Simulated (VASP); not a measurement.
Write the native input for VASP 6.6.1 that does the following.

- Task: single point
- Functional: PBE
- Potentials or basis: VASP PAW PBE potentials, release 64 (Sn_d, Se)
- Cutoff: 520 eV
- k mesh: 4 × 4 × 4
- Occupations: fermi-dirac, width 0.02 eV
- Spin: collinear spin
- Starting moments: [0.08, 0.18, 0.18] μB
- Dipole correction: no
- Further INCAR settings: ALGO = Normal; EDIFF = 1e-06; NBANDS = 24

The structure of SnSe2 lies in POSCAR:

```
SnSe2
1.0
    0.0000000000      3.4068553702      3.4068553702
    3.4068553702      0.0000000000      3.4068553702
    3.4068553702      3.4068553702      0.0000000000
Sn Se
1 2
Direct
    0.0000000000      0.0000000000      0.0000000000
    0.2500000000      0.2500000000      0.2500000000
    0.7500000000      0.7500000000      0.7500000000
```

One way to write it, as run:

INCAR

```
PREC     = Accurate       # precision mode
ENCUT    = 520            # plane-wave cutoff, eV
EDIFF    = 1E-6           # SCF threshold, eV
ISMEAR   = -1             # smearing method
SIGMA    = 0.02           # smearing width, eV
LREAL    = F              # projectors in reciprocal space
LASPH    = T              # aspherical terms in the spheres
NELM     = 150            # most SCF steps
ALGO     = Normal         # electronic algorithm
ISIF     = 2              # what is computed and relaxed
LWAVE    = F              # write WAVECAR
LCHARG   = F              # write CHGCAR
ISPIN    = 2              # spin polarisation
MAGMOM   = 0.08 0.18 0.18 # initial moments
LORBIT   = 11             # projections on sites
GGA      = PE             # functional
NBANDS   = 24             # bands
```

KPOINTS

```
regular mesh
0
Gamma
  4 4 4
```

Potentials or basis: VASP PAW PBE potentials, release 64 (Sn_d, Se).

The run is started by

```bash
$ cat potpaw_PBE.64/Sn_d/POTCAR potpaw_PBE.64/Se/POTCAR > POTCAR
$ mpirun -np 1 vasp_std > vasp.out
```

It gave:

The pressure is 1.6 GPa. The net moment is 0.53 μB per cell, the site moments are Sn +0.08; Se +0.13 μB and the valence electrons inside the program's atomic spheres are Sn 12.04; Se 3.75.

Caveat: the k points lie up to 0.40 Å⁻¹ apart; a moment this small can come from the mesh or the smearing; the structure was generated, so it needn't be the stable form of SnSe2.

Run time: 32 s on 1 thread of AMD EPYC 7R13 Processor (Zen 3) (shared host), peak memory 0.21 GiB.
